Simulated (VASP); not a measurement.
# LiBe24 in VASP: relaxation of the atoms with PBE

Aim: the relaxation of the atoms of LiBe24 with PBE.

Everything below comes from runs of VASP 6.6.1. Logs are shortened: lines on timing, memory, paths and dates and some standing lists are left out, and cuts for length are marked.

### Step 1. The cell of the first run

The cell holds a slab with vacuum, 25 atoms: a = 4.525 Å, b = 7.134 Å, c = 19.869 Å, α = 90.00°, β = 90.00°, γ = 90.00°.

### Step 2. Relaxation of the atoms, PBE

File INCAR:

```
SYSTEM = LiBe24
PREC = Accurate
ENCUT = 650
EDIFF = 1E-7
ISMEAR = 0
SIGMA = 0.1
LREAL = .FALSE.
LASPH = .TRUE.
NELM = 120
ALGO = Normal
ISIF = 2
LWAVE = .FALSE.
LCHARG = .FALSE.
LDIPOL = .TRUE.
IDIPOL = 3
DIPOL = 0.5 0.5 0.321
GGA = PE
IBRION = 2
NSW = 36
EDIFFG = -0.025
GGA_COMPAT = .FALSE.
NELMIN = 4
NELMDL = -8
KPAR = 4
```

File KPOINTS:

```
regular mesh
0
G
  6 4 1
  0 0 0
```

File POSCAR:

```
LiBe24
1.0
    4.5254381411      0.0000000000      0.0000000000
    0.0000000000      7.1336190820      0.0000000000
    0.0000000000      0.0000000000     19.8685529283
Be Li
24 1
Selective dynamics
Direct
    0.0000000000      0.3750000000      0.2013231670  F F F
    0.0000000000      0.8750000000      0.2013231670  F F F
    0.5000000000      0.3750000000      0.2013231670  F F F
    0.5000000000      0.8750000000      0.2013231670  F F F
    0.2500000000      0.1250000000      0.2341987738  F F F
    0.2500000000      0.6250000000      0.2341987738  F F F
    0.7500000000      0.1250000000      0.2341987738  F F F
    0.7500000000      0.6250000000      0.2341987738  F F F
    0.2500000000      0.3750000000      0.2999499873  F F F
    0.2500000000      0.8750000000      0.2999499873  F F F
    0.7500000000      0.3750000000      0.2999499873  F F F
    0.7500000000      0.8750000000      0.2999499873  F F F
    0.0000000000      0.1250000000      0.3268353595  F F F
    0.0000000000      0.6250000000      0.3268353595  F F F
    0.5000000000      0.1250000000      0.3268353595  F F F
    0.5000000000      0.6250000000      0.3268353595  F F F
    0.0000000000      0.3750000000      0.3993099186  F F F
    0.0000000000      0.8750000000      0.3993099186  F F F
    0.5000000000      0.3750000000      0.3993099186  F F F
    0.5000000000      0.8750000000      0.3993099186  F F F
    0.2500000000      0.1250000000      0.4211958948  F F F
    0.2500000000      0.6250000000      0.4211958948  F F F
    0.7500000000      0.1250000000      0.4211958948  F F F
    0.7500000000      0.6250000000      0.4211958948  F F F
    0.2500000000      0.3750000000      0.4925979907  F F T
```

Potentials or basis: VASP PAW PBE potentials, release 64 (Be, Li_sv).

The run is started by

```console
$ cat potpaw_PBE.64/Be/POTCAR potpaw_PBE.64/Li_sv/POTCAR > POTCAR
$ mpirun -np 4 vasp_std > vasp.out
```

OUTCAR:

```text
SYSTEM = LiBe24
   PREC = Accurate
   ENCUT = 650
   EDIFF = 1E-7
   ISMEAR = 0
   LREAL = .FALSE.
   LASPH = .TRUE.
   NELM = 120
   ISIF = 2
   GGA = PE
   IBRION = 2
   NSW = 36
   EDIFFG = -0.025
   NELMIN = 4
   NELMDL = -8

 ion  position               nearest neighbor table
   1  0.000  0.375  0.201-   5 2.21   6 2.21   7 2.21   8 2.21   3 2.26   3 2.26  11 2.26   9 2.26

   2  0.000  0.875  0.201-   5 2.21   6 2.21   7 2.21   8 2.21   4 2.26   4 2.26  12 2.26  10 2.26

   3  0.500  0.375  0.201-   5 2.21   6 2.21   7 2.21   8 2.21   1 2.26   1 2.26  11 2.26   9 2.26
[... 28 lines left out ...]
                             9 2.28  14 2.29  13 2.29
  18  0.000  0.875  0.399-  21 2.16  22 2.16  23 2.16  24 2.16  20 2.26  20 2.26  10 2.28  12 2.28
                            13 2.29  14 2.29
  19  0.500  0.375  0.399-  21 2.16  22 2.16  23 2.16  24 2.16  25 2.17  17 2.26  17 2.26  11 2.28
                             9 2.28  16 2.29  15 2.29
  20  0.500  0.875  0.399-  21 2.16  22 2.16  23 2.16  24 2.16  18 2.26  18 2.26  10 2.28  12 2.28
                            15 2.29  16 2.29
  21  0.250  0.125  0.421-  17 2.16  18 2.16  19 2.16  20 2.16  13 2.19  15 2.19  23 2.26  23 2.26
                            25 2.28
  22  0.250  0.625  0.421-  17 2.16  18 2.16  19 2.16  20 2.16  14 2.19  16 2.19  24 2.26  24 2.26
                            25 2.28
  23  0.750  0.125  0.421-  17 2.16  18 2.16  19 2.16  20 2.16  13 2.19  15 2.19  21 2.26  21 2.26

  24  0.750  0.625  0.421-  17 2.16  18 2.16  19 2.16  20 2.16  14 2.19  16 2.19  22 2.26  22 2.26

  25  0.250  0.375  0.493-  17 2.17  19 2.17  21 2.28  22 2.28

  LATTYP: Found a simple orthorhombic cell.
 ALAT       =     4.5254381411
 B/A-ratio  =     1.5763377732
 C/A-ratio  =     4.3904153164

  Lattice vectors:

 A1 = (   4.5254381411,   0.0000000000,   0.0000000000)
 A2 = (   0.0000000000,   7.1336190820,   0.0000000000)
 A3 = (   0.0000000000,   0.0000000000,  19.8685529283)

Analysis of symmetry for initial positions (statically):
=====================================================================
 Subroutine PRICEL returns:
 Original cell was already a primitive cell.

 Routine SETGRP: Setting up the symmetry group for a
 simple orthorhombic supercell.

 Subroutine GETGRP returns: Found  4 space group operations
 (whereof  1 operations were pure point group operations)
 out of a pool of  8 trial point group operations.

The static configuration has the point symmetry C_1 .
 The point group associated with its full space group is C_2v.

Analysis of symmetry for dynamics (positions and initial velocities):
=====================================================================
 Subroutine PRICEL returns:
 Original cell was already a primitive cell.

 Routine SETGRP: Setting up the symmetry group for a
 simple orthorhombic supercell.

 Subroutine GETGRP returns: Found  4 space group operations
 (whereof  1 operations were pure point group operations)
 out of a pool of  8 trial point group operations.

The dynamic configuration has the point symmetry C_1 .
 The point group associated with its full space group is C_2v.

Analysis of constrained symmetry for selective dynamics:
=====================================================================
 Subroutine PRICEL returns:
 Original cell was already a primitive cell.

 Routine SETGRP: Setting up the symmetry group for a
 simple orthorhombic supercell.

 Subroutine GETGRP returns: Found  4 space group operations
 (whereof  1 operations were pure point group operations)
 out of a pool of  8 trial point group operations.

The constrained configuration has the point symmetry C_1 .
 The point group associated with its full space group is C_2v.

 Subroutine INISYM returns: Found  4 space group operations
 (whereof  1 operations are pure point group operations),
 and found     1 'primitive' translations

----------------------------------------------------------------------------------------

                                     Primitive cell

  volume of cell :     641.4116

  direct lattice vectors                    reciprocal lattice vectors
     4.525438141  0.000000000  0.000000000     0.220973079  0.000000000  0.000000000
     0.000000000  7.133619082  0.000000000     0.000000000  0.140181300  0.000000000
     0.000000000  0.000000000 19.868552928     0.000000000  0.000000000  0.050330792

  length of vectors
[... 79 lines left out ...]
 ===========================================

 Found     12 irreducible k-points:

 Following reciprocal coordinates:
            Coordinates               Weight
  0.000000  0.000000  0.000000      1.000000
  0.166667  0.000000  0.000000      2.000000
  0.333333  0.000000  0.000000      2.000000
  0.500000  0.000000  0.000000      1.000000
  0.000000  0.250000  0.000000      2.000000
  0.166667  0.250000  0.000000      4.000000
  0.333333  0.250000  0.000000      4.000000
  0.500000  0.250000  0.000000      2.000000
  0.000000  0.500000  0.000000      1.000000
  0.166667  0.500000  0.000000      2.000000
  0.333333  0.500000  0.000000      2.000000
  0.500000  0.500000  0.000000      1.000000
   k-points           NKPTS =     12   k-points in BZ     NKDIM =     12   number of bands    NBANDS=     38
   number of dos      NEDOS =    301   number of ions     NIONS =     25
   total plane-waves  NPLWV = 403200
   dimension x,y,z NGX =    40 NGY =   60 NGZ =  168
   dimension x,y,z NGXF=    80 NGYF=  120 NGZF=  336
   ions per type =              24   1
   NGX,Y,Z   is equivalent  to a cutoff of  14.69, 13.98, 14.06 a.u.
   NGXF,Y,Z  is equivalent  to a cutoff of  29.39, 27.97, 28.11 a.u.
 SYSTEM =  LiBe24
   PREC   = accura    normal or accurate (medium, high low for compatibility)
   ISTART =      0    job   : 0-new  1-cont  2-samecut
   ICHARG =      2    charge: 1-file 2-atom 10-const
   ISPIN  =      1    spin polarized calculation?
   LNONCOLLINEAR =      F non collinear calculations
   LSORBIT =      F    spin-orbit coupling
   LASPH  =      T    aspherical Exc in radial PAW
   ENCUT  =  650.0 eV  47.77 Ry    6.91 a.u.   9.41 14.83 41.30*2*pi/ulx,y,z
   NELM   =    120;   NELMIN=  4; NELMDL= -8     # of ELM steps
   EDIFF  = 0.1E-06   stopping-criterion for ELM
   LREAL  =      F    real-space projection
   EDIFFG = -.3E-01   stopping-criterion for IOM
   NSW    =     36    number of steps for IOM
   IBRION =      2    ionic relax: 0-MD 1-quasi-New 2-CG
   NFREE  =      1    steps in history (QN), initial steepest desc. (CG)
   ISIF   =      2    stress and relaxation
   ISYM   =      2    0-nonsym 1-usesym 2-fastsym
   POTIM  = 0.5000    time-step for ionic-motion
   TEBEG  =    0.0;   TEEND  =   0.0 temperature during run
   PSTRESS=    0.0 pullay stress
   NELECT =      51.0000    total number of electrons
   NUPDOWN=      -1.0000    fix difference up-down
   EMIN   =  10.00;   EMAX   =-10.00  energy-range for DOS
   EFERMI =   0.00;   METHOD = LEGACY
   ISMEAR =     0;   SIGMA  =   0.10  broadening in eV -4-tet -1-fermi 0-gaus
   EFERMI_NEDOS =   21; number of points for ismear=-14 and -15
   IALGO  =     38    algorithm
   IMIX   =      4    mixing-type and parameters
     AMIX     =   0.40;   BMIX     =  1.00
     AMIX_MAG =   1.60;   BMIX_MAG =  1.00
  volume/ion in A,a.u.               =      25.66       173.14
  Fermi-wavevector in a.u.,A,eV,Ry     =   0.703968  1.330306  6.742643  0.495570
  Thomas-Fermi vector in A             =   1.789082
   LORBIT       =      0    0 simple, 1 ext, 2 COOP (PROOUT), +10 PAW based schemes
   GGA     = PE    functional components
   LHFCALC =     F    Hartree Fock is set to
   AEXX    =    0.0000 exact exchange contribution
   IVDW    =     0    specifies the selected vdW correction
   LEPSILON=     F    determine dielectric tensor
   LRPA    =     F    only Hartree local field effects (RPA)
 conjugate gradient relaxation of ions
 non-spin polarized calculation
 Gauss-broadening in eV      SIGMA  =   0.10
  energy-cutoff  :      650.00
  volume of cell :      641.41
 maximum number of plane-waves:     24204
 NGX is ok and might be reduce to    40

 dipolmoment           0.000000      0.000000      0.172923 electrons x Angstroem

--------------------------------------- Ionic step        1  -------------------------------------------

 number of electron      50.9999999 magnetization

 Free energy of the ion-electron system (eV)
  ---------------------------------------------------
  ext. energy  EPLUGINS =         0.00000000
  ---------------------------------------------------
  free energy    TOTEN  =       -85.34982370 eV

  energy without entropy =      -85.32150803  energy(sigma->0) =      -85.33566586

------------------------ aborting loop because EDIFF is reached ----------------------------------------

  FORCE on cell =-STRESS in cart. coord.  units (eV):
  Direction    XX          YY          ZZ          XY          YZ          ZX
  --------------------------------------------------------------------------------------
  -------------------------------------------------------------------------------------
  Total       -2.2939504     -2.1321632      2.2369597      0.0000000      0.0000000      0.0000000
  in kB       -5.7300421     -5.3259151      5.5876855      0.0000000      0.0000000      0.0000000
  external PRESSURE =      -1.8227573 kB  Pullay stress =       0.0000000 kB
[... 105 lines left out ...]
--------------------------------------- Ionic step        3  -------------------------------------------

 number of electron      50.9999999 magnetization

 dipolmoment           0.000000      0.000000     -0.372386 electrons x Angstroem

 Free energy of the ion-electron system (eV)
  ---------------------------------------------------
  ext. energy  EPLUGINS =         0.00000000
  ---------------------------------------------------
  free energy    TOTEN  =       -85.57266404 eV

  energy without entropy =      -85.54366974  energy(sigma->0) =      -85.55816689

 E-fermi :  -0.3396     XC(G=0):  -4.3025

 val. band max:       -0.3410285733   @ k =   0.3333   0.2500   0.0000
 cond. band min:      -0.2972215048   @ k =   0.3333   0.0000   0.0000
 fundamental gap:      0.0438070685
 Fermi energy:        -0.3396334976

 k-point     1 :       0.0000    0.0000    0.0000
  band No.  band energies     occupation
      1     -47.8832      2.00000
      2     -10.6516      2.00000
      3      -8.6108      2.00000
      4      -8.5215      2.00000
      5      -8.4797      2.00000
      6      -6.4775      2.00000
[... 469 lines left out ...]
     36       3.6951      0.00000
     37       3.9290      0.00000
 [bands above 37 left out]

------------------------ aborting loop because EDIFF is reached ----------------------------------------

 vacuum level on the upper side and lower side of the slab       (xc-potential included)        -1.100         0.982

  FORCE on cell =-STRESS in cart. coord.  units (eV):
  Direction    XX          YY          ZZ          XY          YZ          ZX
  --------------------------------------------------------------------------------------
  -------------------------------------------------------------------------------------
  Total       -2.1799707     -2.4567275     -1.0824450      0.0000000      0.0000000      0.0000000
  in kB       -5.4453331     -6.1366419     -2.7038315      0.0000000      0.0000000      0.0000000
  external PRESSURE =      -4.7619355 kB  Pullay stress =       0.0000000 kB
[... 40 lines left out ...]
  FREE ENERGIE OF THE ION-ELECTRON SYSTEM (eV)
  ---------------------------------------------------
  free  energy   TOTEN  =       -85.5726640440 eV

  energy  without entropy=      -85.5436697358  energy(sigma->0) =      -85.55816689

 reached required accuracy - stopping structural energy minimisation

 vacuum level on the upper side and lower side of the slab         1.815         3.948
```

Run time: 13 min. Hardware: 4 MPI ranks of Intel Xeon 6975P-C (Granite Rapids), shared host; peak memory 1.1 GiB.

Results:

```yaml
Free_energy: -85.5727 eV
Energy_gained_by_relaxing: 8.9 meV/atom
Ionic_steps: 3
Band_gap_on_the_k_mesh: zero (an odd number of electrons rules out a gap without spin polarisation)
```

The path:
```tsv
step	energy change (eV)	largest force on free atoms (eV/Å)	pressure (GPa)
1	0.0000	1.7054	-0.18
2	-0.1157	1.1212	-0.28
3	-0.2228	0.0058	-0.48
```

Final structure:
```yaml
crystal:
  lattice:
    - [4.52544, 0.00000, 0.00000]
    - [0.00000, 7.13362, 0.00000]
    - [0.00000, 0.00000, 19.86855]
  atoms:
    - { symbol: Be, position: [0.00000, 0.37500, 0.20132] }
    - { symbol: Be, position: [0.00000, 0.87500, 0.20132] }
    - { symbol: Be, position: [0.50000, 0.37500, 0.20132] }
    - { symbol: Be, position: [0.50000, 0.87500, 0.20132] }
    - { symbol: Be, position: [0.25000, 0.12500, 0.23420] }
    - { symbol: Be, position: [0.25000, 0.62500, 0.23420] }
    - { symbol: Be, position: [0.75000, 0.12500, 0.23420] }
    - { symbol: Be, position: [0.75000, 0.62500, 0.23420] }
    - { symbol: Be, position: [0.25000, 0.37500, 0.29995] }
    - { symbol: Be, position: [0.25000, 0.87500, 0.29995] }
    - { symbol: Be, position: [0.75000, 0.37500, 0.29995] }
    - { symbol: Be, position: [0.75000, 0.87500, 0.29995] }
    - { symbol: Be, position: [0.00000, 0.12500, 0.32684] }
    - { symbol: Be, position: [0.00000, 0.62500, 0.32684] }
    - { symbol: Be, position: [0.50000, 0.12500, 0.32684] }
    - { symbol: Be, position: [0.50000, 0.62500, 0.32684] }
    - { symbol: Be, position: [0.00000, 0.37500, 0.39931] }
    - { symbol: Be, position: [0.00000, 0.87500, 0.39931] }
    - { symbol: Be, position: [0.50000, 0.37500, 0.39931] }
    - { symbol: Be, position: [0.50000, 0.87500, 0.39931] }
    - { symbol: Be, position: [0.25000, 0.12500, 0.42120] }
    - { symbol: Be, position: [0.25000, 0.62500, 0.42120] }
    - { symbol: Be, position: [0.75000, 0.12500, 0.42120] }
    - { symbol: Be, position: [0.75000, 0.62500, 0.42120] }
    - { symbol: Li, position: [0.25000, 0.37500, 0.50709] }
```

The gap in the log of VASP goes by the Fermi energy; the results here count the filled bands.